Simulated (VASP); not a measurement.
Si32Ag (a cell with a defect), 33 atoms in the cell. The cell holds a defect, 33 atoms: a = 9.474 Å, b = 9.474 Å, c = 9.474 Å, α = 109.47°, β = 109.47°, γ = 109.47°. 

```yaml
Program: VASP 6.6.1
Task: single point
Functional: PBE
Potentials_or_basis: VASP PAW PBE potentials, release 64 (Si, Ag)
Cutoff: 400 eV
k_mesh: 1 × 1 × 1
Occupations: fermi-dirac, width 0.01 eV
Spin: collinear spin
Fixed_moment: 2 μB
Dipole_correction: no
Charge: -1
Further_INCAR_settings: LREAL = Auto; ALGO = Normal; EDIFF = 1e-06; NBANDS = 96; NELECT = 140.0
```

Potentials or basis: VASP PAW PBE potentials, release 64 (Si, Ag).

Command:

```sh
$ cat potpaw_PBE.64/Si/POTCAR potpaw_PBE.64/Ag/POTCAR > POTCAR
$ mpirun -np 1 vasp_gam > vasp.out
```

Hardware: 1 thread of Intel Xeon 8481C (shared host).

Task: Estimate the wall time of this run.

Result: Run time: 2.1 min on 1 thread of Intel Xeon 8481C, with other jobs on the host, peak memory 0.72 GiB. Counts: scf iterations 17, k points 1.
